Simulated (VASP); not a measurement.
# AlFe (Pm-3m) in VASP: single point with LDA

Aim: the single point of AlFe with LDA.

Program: VASP 6.6.1. These are calculated values, not measurements. Logs are shortened: lines on timing, memory, paths and dates and some standing lists are left out, and cuts for length are marked.

## 1. The cell of the first run

The structure is cubic, space group Pm-3m (No. 221). The conventional cell has a = 2.910 Å, b = 2.910 Å, c = 2.910 Å, α = 90.00°, β = 90.00°, γ = 90.00°. Within 3.3 Å of Al (site symmetry m-3m) lie 8 Fe at 2.52 Å and 6 Al at 2.91 Å. Fe (site symmetry m-3m) has 8 Al at 2.52 Å and 6 Fe at 2.91 Å within 3.3 Å.

## 2. Single point, LDA, collinear spin, ferromagnetic start

INCAR

```
SYSTEM = AlFe
PREC = Accurate ; ENCUT = 600
EDIFF = 1E-6 ; ISMEAR = -1
SIGMA = 0.1 ; LREAL = .False.
LASPH = .True. ; NELM = 200
ALGO = Normal ; ISIF = 2
LWAVE = .False. ; LCHARG = .True.
ISPIN = 2 ; MAGMOM = 0 3
LORBIT = 11 ; LMAXMIX = 4
GGA = CA ; LELF = .True.
LVHAR = .True. ; NBANDS = 16
GGA_COMPAT = .False.
```

KPOINTS

```
regular mesh
0
Gamma
  12 12 12
  0 0 0
```

POSCAR

```
AlFe
1.0
    2.9100000000      0.0000000000      0.0000000000
    0.0000000000      2.9100000000      0.0000000000
    0.0000000000      0.0000000000      2.9100000000
Al Fe
1 1
Direct
    0.0000000000      0.0000000000      0.0000000000
    0.5000000000      0.5000000000      0.5000000000
```

Potentials or basis: VASP PAW LDA potentials, release 64 (Al, Fe).

The run is started by

```console
$ cat potpaw_LDA.64/Al/POTCAR potpaw_LDA.64/Fe/POTCAR > POTCAR
$ mpirun -np 1 vasp_std > vasp.out
```

OUTCAR:

```text
SYSTEM = AlFe
   PREC = Accurate
   ENCUT = 600
   EDIFF = 1E-6
   ISMEAR = -1
   LREAL = .False.
   LASPH = .True.
   NELM = 200
   ISIF = 2
   ISPIN = 2
   LORBIT = 11
   GGA = CA

 ion  position               nearest neighbor table
   1  0.000  0.000  0.000-   2 2.52   2 2.52   2 2.52   2 2.52   2 2.52   2 2.52   2 2.52   2 2.52

   2  0.500  0.500  0.500-   1 2.52   1 2.52   1 2.52   1 2.52   1 2.52   1 2.52   1 2.52   1 2.52

  LATTYP: Found a simple cubic cell.
 ALAT       =     2.9100000000

  Lattice vectors:

 A1 = (   2.9100000000,   0.0000000000,   0.0000000000)
 A2 = (   0.0000000000,   2.9100000000,   0.0000000000)
 A3 = (   0.0000000000,   0.0000000000,   2.9100000000)

Analysis of symmetry for initial positions (statically):
=====================================================================
 Subroutine PRICEL returns:
 Original cell was already a primitive cell.

 Routine SETGRP: Setting up the symmetry group for a
 simple cubic supercell.

 Subroutine GETGRP returns: Found 48 space group operations
 (whereof 48 operations were pure point group operations)
 out of a pool of 48 trial point group operations.

The static configuration has the point symmetry O_h .

Analysis of symmetry for dynamics (positions and initial velocities):
=====================================================================
 Subroutine PRICEL returns:
 Original cell was already a primitive cell.

 Routine SETGRP: Setting up the symmetry group for a
 simple cubic supercell.

 Subroutine GETGRP returns: Found 48 space group operations
 (whereof 48 operations were pure point group operations)
 out of a pool of 48 trial point group operations.

The dynamic configuration has the point symmetry O_h .

Analysis of structural, dynamic, and magnetic symmetry:
=====================================================================
 Subroutine PRICEL returns:
 Original cell was already a primitive cell.

 Routine SETGRP: Setting up the symmetry group for a
 simple cubic supercell.

 Subroutine GETGRP returns: Found 48 space group operations
 (whereof 48 operations were pure point group operations)
 out of a pool of 48 trial point group operations.

The overall configuration has the point symmetry O_h .

 Subroutine INISYM returns: Found 48 space group operations
 (whereof 48 operations are pure point group operations),
 and found     1 'primitive' translations

----------------------------------------------------------------------------------------

                                     Primitive cell

  volume of cell :      24.6422

  direct lattice vectors                    reciprocal lattice vectors
     2.910000000  0.000000000  0.000000000     0.343642612  0.000000000  0.000000000
     0.000000000  2.910000000  0.000000000     0.000000000  0.343642612  0.000000000
     0.000000000  0.000000000  2.910000000     0.000000000  0.000000000  0.343642612

  length of vectors
     2.910000000  2.910000000  2.910000000     0.343642612  0.343642612  0.343642612

  position of ions in fractional coordinates (direct lattice)
     0.000000000  0.000000000  0.000000000
     0.500000000  0.500000000  0.500000000

  ion indices of the primitive-cell ions
   primitive index   ion index
                 1           1
                 2           2

----------------------------------------------------------------------------------------

 KPOINTS: regular mesh

Automatic generation of k-mesh.
 Grid dimensions read from file:
 generate k-points for:   12   12   12

 Generating k-lattice:

  Cartesian coordinates                     Fractional coordinates (reciprocal lattice)
     0.028636884  0.000000000  0.000000000     0.083333333  0.000000000  0.000000000
     0.000000000  0.028636884  0.000000000     0.000000000  0.083333333  0.000000000
     0.000000000  0.000000000  0.028636884     0.000000000  0.000000000  0.083333333

  Length of vectors
     0.028636884  0.028636884  0.028636884

  Shift w.r.t. Gamma in fractional coordinates (k-lattice)
     0.000000000  0.000000000  0.000000000

 Subroutine IBZKPT returns following result:
 ===========================================

 Found     84 irreducible k-points:

 Following reciprocal coordinates:
            Coordinates               Weight
  0.000000  0.000000  0.000000      1.000000
  0.083333  0.000000  0.000000      6.000000
  0.166667  0.000000  0.000000      6.000000
  0.250000  0.000000  0.000000      6.000000
  0.333333  0.000000  0.000000      6.000000
  0.416667  0.000000  0.000000      6.000000
[... 16 lines left out ...]
  0.333333  0.333333  0.000000     12.000000
  0.416667  0.333333  0.000000     24.000000
 [... further k-points ...]
   k-points           NKPTS =     84   k-points in BZ     NKDIM =     84   number of bands    NBANDS=     16
   number of dos      NEDOS =    301   number of ions     NIONS =      2
   total plane-waves  NPLWV =  13824
   dimension x,y,z NGX =    24 NGY =   24 NGZ =   24
   dimension x,y,z NGXF=    48 NGYF=   48 NGZF=   48
   ions per type =               1   1
   NGX,Y,Z   is equivalent  to a cutoff of  13.71, 13.71, 13.71 a.u.
   NGXF,Y,Z  is equivalent  to a cutoff of  27.42, 27.42, 27.42 a.u.
 SYSTEM =  AlFe
   PREC   = accura    normal or accurate (medium, high low for compatibility)
   ISTART =      0    job   : 0-new  1-cont  2-samecut
   ICHARG =      2    charge: 1-file 2-atom 10-const
   ISPIN  =      2    spin polarized calculation?
   LNONCOLLINEAR =      F non collinear calculations
   LSORBIT =      F    spin-orbit coupling
   LASPH  =      T    aspherical Exc in radial PAW
   ENCUT  =  600.0 eV  44.10 Ry    6.64 a.u.   5.81  5.81  5.81*2*pi/ulx,y,z
   NELM   =    200;   NELMIN=  2; NELMDL= -5     # of ELM steps
   EDIFF  = 0.1E-05   stopping-criterion for ELM
   LREAL  =      F    real-space projection
   EDIFFG = 0.1E-04   stopping-criterion for IOM
   NSW    =      0    number of steps for IOM
   IBRION =     -1    ionic relax: 0-MD 1-quasi-New 2-CG
   NFREE  =      0    steps in history (QN), initial steepest desc. (CG)
   ISIF   =      2    stress and relaxation
   ISYM   =      2    0-nonsym 1-usesym 2-fastsym
   POTIM  = 0.5000    time-step for ionic-motion
   TEBEG  =    0.0;   TEEND  =   0.0 temperature during run
   PSTRESS=    0.0 pullay stress
   NELECT =      11.0000    total number of electrons
   NUPDOWN=      -1.0000    fix difference up-down
   EMIN   =  10.00;   EMAX   =-10.00  energy-range for DOS
   EFERMI =   0.00;   METHOD = LEGACY
   ISMEAR =    -1;   SIGMA  =   0.10  broadening in eV -4-tet -1-fermi 0-gaus
   EFERMI_NEDOS =   21; number of points for ismear=-14 and -15
   IALGO  =     38    algorithm
   IMIX   =      4    mixing-type and parameters
     AMIX     =   0.40;   BMIX     =  1.00
     AMIX_MAG =   1.60;   BMIX_MAG =  1.00
  volume/ion in A,a.u.               =      12.32        83.15
  Fermi-wavevector in a.u.,A,eV,Ry     =   1.251160  2.364349 21.298567  1.565401
  Thomas-Fermi vector in A             =   2.385120
   LORBIT       =     11    0 simple, 1 ext, 2 COOP (PROOUT), +10 PAW based schemes
   GGA     = CA    functional components
   LHFCALC =     F    Hartree Fock is set to
   AEXX    =    0.0000 exact exchange contribution
   IVDW    =     0    specifies the selected vdW correction
   LEPSILON=     F    determine dielectric tensor
   LRPA    =     F    only Hartree local field effects (RPA)
 spin polarized calculation
  energy-cutoff  :      600.00
  volume of cell :       24.64
 maximum number of plane-waves:       840
 NGX is ok and might be reduce to    24

 number of electron      10.9999994 magnetization       0.6436458

 Free energy of the ion-electron system (eV)
  ---------------------------------------------------
  ext. energy  EPLUGINS =         0.00000000
  ---------------------------------------------------
  free energy    TOTEN  =       -14.23580727 eV

  energy without entropy =      -14.15599658  energy(sigma->0) =      -14.19590193

 E-fermi :   7.4223     XC(G=0): -12.1984

 val. band max:        7.4192878574   @ k =   0.2500   0.2500   0.0000
 cond. band min:       7.4261194633   @ k =   0.4167   0.4167   0.2500
 fundamental gap:      0.0068316058
 Fermi energy:         7.4222551957

 spin component 1

 k-point     1 :       0.0000    0.0000    0.0000
  band No.  band energies     occupation
      1      -2.7360      1.00000
      2       5.0165      1.00000
      3       5.0165      1.00000
      4       7.1487      0.93911
      5       7.1487      0.93911
      6       7.1487      0.93911
[... 8 lines left out ...]
     15      28.6004      0.00000
     16      30.7602      0.00000
[... 419 lines left out ...]
 k-point    24 :       0.4167    0.3333    0.0000
  band No.  band energies     occupation
      1       1.7246      1.00000
      2       3.8924      1.00000
      3       5.4336      1.00000
      4       6.0068      1.00000
      5       6.4513      0.99994
      6       6.6357      0.99962
[... 8 lines left out ...]
     15      26.3418      0.00000
     16      29.3270      0.00000

 [... further k-points ...]

 spin component 2

 k-point     1 :       0.0000    0.0000    0.0000
  band No.  band energies     occupation
      1      -2.6991      1.00000
      2       5.3805      1.00000
      3       5.3805      1.00000
      4       7.7884      0.02505
      5       7.7884      0.02505
      6       7.7884      0.02505
[... 8 lines left out ...]
     15      28.6625      0.00000
     16      30.7844      0.00000
[... 419 lines left out ...]
 k-point    24 :       0.4167    0.3333    0.0000
  band No.  band energies     occupation
      1       1.8029      1.00000
      2       4.0763      1.00000
      3       5.6333      1.00000
      4       6.3808      0.99997
      5       7.0321      0.98018
      6       7.2334      0.86861
[... 8 lines left out ...]
     15      26.3589      0.00000
     16      29.2785      0.00000

 [... further k-points ...]
[... 5 lines left out ...]
  --------------------------------------------------------------------------------------
  -------------------------------------------------------------------------------------
  Total       -2.4394583     -2.4394583     -2.4394583      0.0000000     -0.0000000     -0.0000000
  in kB     -158.6079753   -158.6079753   -158.6079753      0.0000000     -0.0000000     -0.0000000
  external PRESSURE =    -158.6079753 kB  Pullay stress =       0.0000000 kB

 VOLUME and BASIS-vectors are now :
 -----------------------------------------------------------------------------
  energy-cutoff  :      600.00
  volume of cell :       24.64
      direct lattice vectors                 reciprocal lattice vectors
     2.910000000  0.000000000  0.000000000     0.343642612  0.000000000  0.000000000
     0.000000000  2.910000000  0.000000000     0.000000000  0.343642612  0.000000000
     0.000000000  0.000000000  2.910000000     0.000000000  0.000000000  0.343642612

 POSITION                                       TOTAL-FORCE (eV/Angst)
 -----------------------------------------------------------------------------------
      0.00000      0.00000      0.00000         0.000000      0.000000      0.000000
      1.45500      1.45500      1.45500         0.000000      0.000000      0.000000
 -----------------------------------------------------------------------------------
    total drift:                                0.000000     -0.000000     -0.000000

  FREE ENERGIE OF THE ION-ELECTRON SYSTEM (eV)
  ---------------------------------------------------
  free  energy   TOTEN  =       -14.2358072710 eV

  energy  without entropy=      -14.1559965815  energy(sigma->0) =      -14.19590193

 total charge

# of ion       s       p       d       tot
------------------------------------------
    1        0.401   0.425   0.000   0.826
    2        0.420   0.469   6.484   7.373
--------------------------------------------------
tot          0.821   0.894   6.484   8.199

 magnetization (x)

# of ion       s       p       d       tot
------------------------------------------
    1       -0.006  -0.012   0.000  -0.018
    2       -0.001   0.005   0.663   0.667
--------------------------------------------------
tot         -0.007  -0.007   0.663   0.649
```

It took 39 s on 1 thread of Intel Xeon (Emerald Rapids), shared host; peak memory 0.18 GiB.

What came out:

* Free energy: -14.2358 eV
* Pressure: -15.9 GPa
* Net moment: 0.64 μB per cell
* Site moments: Al -0.02; Fe +0.67 μB
* Valence electrons inside the program's atomic spheres: Al 0.83; Fe 7.37

Caveat: the cell stands under tension.
